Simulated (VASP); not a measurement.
# ReP in VASP: settings compared, part 3 of 3

VASP 6.6.1. Earlier steps stand in the parts before.

**5. Single point, r2SCAN+U**

This run uses another cell than the first one, of 14.63 Å³/atom.

Input file POSCAR:

```
ReP
1.0
    0.0000000000      2.4458509780      2.4458509780
    2.4458509780      0.0000000000      2.4458509780
    2.4458509780      2.4458509780      0.0000000000
Re P
1 1
Direct
    0.5000000000      0.5000000000      0.5000000000
    0.0000000000      0.0000000000      0.0000000000
```

Input file INCAR.step1:

```
SYSTEM = ReP
PREC = Accurate
ENCUT = 520
ISMEAR = 0
SIGMA = 0.05
LREAL = .False.
LASPH = .True.
NELM = 150
LMAXMIX = 4
LDAU = .True.
LDAUTYPE = 2
LDAUL = 2 -1
LDAUU = 1 0
LDAUJ = 0 0
NBANDS = 13
GGA = PE
ALGO = Normal
EDIFF = 1E-4
LWAVE = .True.
LCHARG = .False.
```

Input file INCAR.step2:

```
SYSTEM = ReP
PREC = Accurate
ENCUT = 520
EDIFF = 1E-6
ISMEAR = 0
SIGMA = 0.05
LREAL = .False.
LASPH = .True.
NELM = 150
ALGO = Normal
ISIF = 2
LWAVE = .False.
LCHARG = .False.
LMAXMIX = 4
LDAU = .True.
LDAUTYPE = 2
LDAUL = 2 -1
LDAUU = 1 0
LDAUJ = 0 0
LDAUPRINT = 1
METAGGA = R2SCAN
LMIXTAU = .True.
NBANDS = 13
ISTART = 1
```

Input file KPOINTS:

```
regular mesh
0
Gamma
  12 12 12
  0 0 0
```

Potentials or basis: VASP PAW PBE potentials, release 64 (Re, P).

On the command line:

```sh
$ cat potpaw_PBE.64/Re/POTCAR potpaw_PBE.64/P/POTCAR > POTCAR
$ cp INCAR.step1 INCAR
$ mpirun -np 1 vasp_std > vasp.out
$ cp INCAR.step2 INCAR
$ mpirun -np 1 vasp_std > vasp.out
```

OUTCAR:

```text
SYSTEM = ReP
   PREC = Accurate
   ENCUT = 520
   EDIFF = 1E-6
   ISMEAR = 0
   LREAL = .False.
   LASPH = .True.
   NELM = 150
   ISIF = 2
   METAGGA = R2SCAN
   ISTART = 1

 ion  position               nearest neighbor table
   1  0.500  0.500  0.500-   2 2.45   2 2.45   2 2.45   2 2.45   2 2.45   2 2.45
   2  0.000  0.000  0.000-   1 2.45   1 2.45   1 2.45   1 2.45   1 2.45   1 2.45

  LATTYP: Found a face centered cubic cell.
 ALAT       =     4.8917019560

  Lattice vectors:

 A1 = (   0.0000000000,   2.4458509780,   2.4458509780)
 A2 = (   2.4458509780,   0.0000000000,   2.4458509780)
 A3 = (   2.4458509780,   2.4458509780,   0.0000000000)

Analysis of symmetry for initial positions (statically):
=====================================================================
 Subroutine PRICEL returns:
 Original cell was already a primitive cell.

 Routine SETGRP: Setting up the symmetry group for a
 face centered cubic supercell.

 Subroutine GETGRP returns: Found 48 space group operations
 (whereof 48 operations were pure point group operations)
 out of a pool of 48 trial point group operations.

The static configuration has the point symmetry O_h .

Analysis of symmetry for dynamics (positions and initial velocities):
=====================================================================
 Subroutine PRICEL returns:
 Original cell was already a primitive cell.

 Routine SETGRP: Setting up the symmetry group for a
 face centered cubic supercell.

 Subroutine GETGRP returns: Found 48 space group operations
 (whereof 48 operations were pure point group operations)
 out of a pool of 48 trial point group operations.

The dynamic configuration has the point symmetry O_h .

 Subroutine INISYM returns: Found 48 space group operations
 (whereof 48 operations are pure point group operations),
 and found     1 'primitive' translations

----------------------------------------------------------------------------------------

[... 166 lines left out ...]
  o =  0.5138  v =  0.0000  0.0000  0.0000  0.0000  0.0000  1.0000  0.0000  0.0000  0.0000  0.0000      0.0000  0.0000  0.0000  0.0000  0.0000  0.0000  0.0000  0.0000  0.0000  0.0000

 number of electron      12.0000000 magnetization

 Free energy of the ion-electron system (eV)
  ---------------------------------------------------
  ext. energy  EPLUGINS =         0.00000000
  ---------------------------------------------------
  free energy    TOTEN  =       -58.86384255 eV

  energy without entropy =      -58.86086351  energy(sigma->0) =      -58.86235303

 E-fermi :   9.1379     XC(G=0): -13.3360

 val. band max:        9.1361508717   @ k =  -0.2500   0.0833   0.0000
 cond. band min:       9.1512535963   @ k =  -0.4167   0.3333   0.0833
 fundamental gap:      0.0151027245
 Fermi energy:         9.1378924970

 k-point     1 :       0.0000    0.0000    0.0000
  band No.  band energies     occupation
      1      -6.3232      2.00000
      2       6.1001      2.00000
      3       6.1001      2.00000
      4       6.1001      2.00000
      5       6.5131      2.00000
      6       6.5131      2.00000
      7       8.7639      2.00000
      8       8.7639      2.00000
      9       8.7639      2.00000
     10      16.1948      0.00000
     11      19.0471      0.00000
     12      23.2692      0.00000
     13      23.2692      0.00000
[... 354 lines left out ...]
  band No.  band energies     occupation
      1      -2.9247      2.00000
      2       0.5766      2.00000
      3       3.1674      2.00000
      4       3.3704      2.00000
      5       8.6511      2.00000
      6       8.7143      2.00000
      7       9.3791      0.00000
      8      12.8713      0.00000
      9      14.4623      0.00000
     10      14.5000      0.00000
     11      18.2996      0.00000
     12      18.8303      0.00000
     13      20.7125      0.00000

 [... further k-points ...]

------------------------ aborting loop because EDIFF is reached ----------------------------------------

  FORCE on cell =-STRESS in cart. coord.  units (eV):
  Direction    XX          YY          ZZ          XY          YZ          ZX
  --------------------------------------------------------------------------------------
  -------------------------------------------------------------------------------------
  Total        0.1761700      0.1761700      0.1761700      0.0000000      0.0000000      0.0000000
  in kB        9.6454491      9.6454491      9.6454491      0.0000000      0.0000000      0.0000000
  external PRESSURE =       9.6454491 kB  Pullay stress =       0.0000000 kB

 VOLUME and BASIS-vectors are now :
 -----------------------------------------------------------------------------
  energy-cutoff  :      520.00
  volume of cell :       29.26
      direct lattice vectors                 reciprocal lattice vectors
     0.000000000  2.445850978  2.445850978    -0.204427827  0.204427827  0.204427827
     2.445850978  0.000000000  2.445850978     0.204427827 -0.204427827  0.204427827
     2.445850978  2.445850978  0.000000000     0.204427827  0.204427827 -0.204427827

 POSITION                                       TOTAL-FORCE (eV/Angst)
 -----------------------------------------------------------------------------------
      2.44585      2.44585      2.44585         0.000000      0.000000      0.000000
      0.00000      0.00000      0.00000        -0.000000     -0.000000     -0.000000
 -----------------------------------------------------------------------------------
    total drift:                                0.000000      0.000000      0.000000

  FREE ENERGIE OF THE ION-ELECTRON SYSTEM (eV)
  ---------------------------------------------------
  free  energy   TOTEN  =       -58.8638425496 eV

  energy  without entropy=      -58.8608635076  energy(sigma->0) =      -58.86235303
```

OUTCAR.step1:

```text
SYSTEM = ReP
   PREC = Accurate
   ENCUT = 520
   ISMEAR = 0
   LREAL = .False.
   LASPH = .True.
[... 610 lines left out ...]
      2.44585      2.44585      2.44585         0.000000      0.000000      0.000000
      0.00000      0.00000      0.00000        -0.000000     -0.000000     -0.000000
 -----------------------------------------------------------------------------------
    total drift:                                0.000000      0.000000      0.000000

  FREE ENERGIE OF THE ION-ELECTRON SYSTEM (eV)
  ---------------------------------------------------
  free  energy   TOTEN  =       -15.3024560509 eV

  energy  without entropy=      -15.2994394999  energy(sigma->0) =      -15.30094778
```

OSZICAR.step1:

```text
N       E                     dE             d eps       ncg     rms          rms(c)
DAV:   1     0.227298968478E+02    0.22730E+02   -0.56302E+03  3096   0.101E+03
DAV:   2    -0.152649816314E+02   -0.37995E+02   -0.35246E+02  3161   0.212E+02
DAV:   3    -0.162065644662E+02   -0.94158E+00   -0.93642E+00  2683   0.329E+01
DAV:   4    -0.162110089314E+02   -0.44445E-02   -0.44337E-02  2777   0.159E+00
DAV:   5    -0.162111173327E+02   -0.10840E-03   -0.10839E-03  2687   0.234E-01    0.304E+01
DAV:   6    -0.153625293618E+02    0.84859E+00   -0.36672E+00  3143   0.422E+01    0.885E+00
DAV:   7    -0.153182567397E+02    0.44273E-01   -0.25591E-01  3106   0.115E+01    0.756E+00
DAV:   8    -0.153035429203E+02    0.14714E-01   -0.56488E-02  3209   0.263E+00    0.582E-01
DAV:   9    -0.153029586650E+02    0.58426E-03   -0.13963E-03  2948   0.704E-01    0.495E-01
DAV:  10    -0.153024689269E+02    0.48974E-03   -0.13205E-03  2893   0.111E+00    0.946E-02
DAV:  11    -0.153024560509E+02    0.12876E-04   -0.25327E-05  1196   0.807E-02
   1 F= -.15302456E+02 E0= -.15300948E+02  d E =-.301655E-02
```

Wall time 57 s (1 thread of Intel Xeon 6975P-C (Granite Rapids), shared host); peak memory 0.18 GiB.

Results:

```
Free energy            : -58.8638 eV
Pressure               : 1.0 GPa
Band gap on the k mesh : zero (bands 6 and 7 overlap by 0.80 eV)
```

Eigenvalues of the final occupation matrices:
```tsv
site	spin	trace	eigenvalues
site 1 d	1	2.57	0.51 0.51 0.51 0.51 0.51
site 1 d	2	2.57	0.51 0.51 0.51 0.51 0.51
```

Caveat: the PAW data sets were made with another functional, which shifts forces and pressure a little; spin-orbit coupling is left out, which moves the levels of the heavy elements; U without spin polarisation on a metal has little footing; the U is typed as a test and isn't derived for this compound.

**6. Single point, r2SCAN**

This run uses another cell than the first one, of 14.63 Å³/atom.

POSCAR, as its differences from that of step 5:

```diff
@@ -8,3 +8,3 @@
 Direct
-    0.5000000000      0.5000000000      0.5000000000
+    0.5245313392      0.4754686608      0.5245313392
     0.0000000000      0.0000000000      0.0000000000
```

Input file INCAR.step1:

```
SYSTEM = ReP
PREC = Accurate ; ENCUT = 520
ISMEAR = 0 ; SIGMA = 0.05
LREAL = .FALSE. ; LASPH = .TRUE.
NELM = 80 ; NBANDS = 13
GGA = PE ; ALGO = Normal
EDIFF = 1E-4 ; LWAVE = .TRUE.
LCHARG = .FALSE.
```

Input file INCAR.step2:

```
SYSTEM = ReP
PREC = Accurate ; ENCUT = 520
EDIFF = 1E-6 ; ISMEAR = 0
SIGMA = 0.05 ; LREAL = .FALSE.
LASPH = .TRUE. ; NELM = 80
ALGO = Normal ; ISIF = 2
LWAVE = .FALSE. ; LCHARG = .FALSE.
METAGGA = R2SCAN ; LMIXTAU = .TRUE.
NBANDS = 13 ; ISTART = 1
```

Input file KPOINTS:

```
Automatic mesh
0
G
  12 12 12
  0 0 0
```

Potentials or basis: VASP PAW PBE potentials, release 64 (Re, P).

On the command line:

```sh
$ cat potpaw_PBE.64/Re/POTCAR potpaw_PBE.64/P/POTCAR > POTCAR
$ cp INCAR.step1 INCAR
$ mpirun -np 1 vasp_std > vasp.out
$ cp INCAR.step2 INCAR
$ mpirun -np 1 vasp_std > vasp.out
```

Wall time 2 min (1 thread of Intel Xeon 6975P-C (Granite Rapids), shared host); peak memory 0.21 GiB.

The run converged. Its results:

```yaml
Free_energy: -60.1164 eV
Pressure: 2.6 GPa
Largest_force: 0.007 eV/Å
Band_gap_on_the_k_mesh: zero (bands 6 and 7 overlap by 0.82 eV)
```

Forces on the atoms (eV/Å):
```
Re   0.000 -0.007  0.000
P    0.000  0.007  0.000
```

Stress tensor (GPa, compression positive):
```
0.04 0.00 0.00
0.00 7.64 0.00
0.00 0.00 0.04
```

Levels at points of the mesh, in eV from the Fermi level:
```
           k point  band 3  band 4  band 5  band 6  band 7  band 8  band 9  band 10
(0.00, 0.00, 0.00)   -3.16   -3.01   -2.89   -2.60   -0.19   -0.19    0.04     7.03
(0.50, 0.00, 0.00)   -5.98   -5.95   -0.25   -0.25    0.67    3.66    6.35     6.55
(0.50, 0.50, 0.00)   -5.15   -2.91   -2.55   -1.18    0.55    0.57    0.67     4.82
(0.50, 0.00, 0.50)   -4.99   -2.74   -2.74   -1.39    0.54    0.54    0.57     4.90
```

Caveat: the stress differs along the axes, from 0 to 8 GPa; the PAW data sets were made with another functional, which shifts forces and pressure a little; spin-orbit coupling is left out, which moves the levels of the heavy elements.

**7. Overview**

```tsv
level	U	cell	gap on the mesh (eV)	pressure (GPa)
r2SCAN	-	a = 3.482 Å, angles 60.0°, 2 atoms, atomic positions A	none	-3.4
r2SCAN	-	a = 3.504 Å, angles 60.0°, 2 atoms, atomic positions A	none	-7.4
r2SCAN	-	a = 3.538 Å, angles 60.0°, 2 atoms, atomic positions A	none	-12.7
r2SCAN+U	Re d U = 1.0 eV	a = 3.459 Å, angles 60.0°, 2 atoms, atomic positions A	none	1.0
r2SCAN	-	a = 3.459 Å, angles 60.0°, 2 atoms, atomic positions B	none	2.6
```

Alike in all rows: task single point; potentials or basis VASP PAW PBE potentials, release 64 (Re, P); no spin polarisation; k mesh 12 × 12 × 12; cutoff (eV) 520; smearing gaussian 0.05 eV.

Caveats: the PAW data sets were made with another functional, which shifts forces and pressure a little; spin-orbit coupling is left out, which moves the levels of the heavy elements; the cell stands under tension (at least some runs); U without spin polarisation on a metal has little footing (at least some runs); the U is typed as a test and isn't derived for this compound (at least some runs); the stress differs along the axes, from 0 to 8 GPa (at least some runs).

Total energies depend on the potentials used, so only differences within one code and one set of settings carry meaning.

The gap in the log of VASP goes by the Fermi energy; the results here count the filled bands.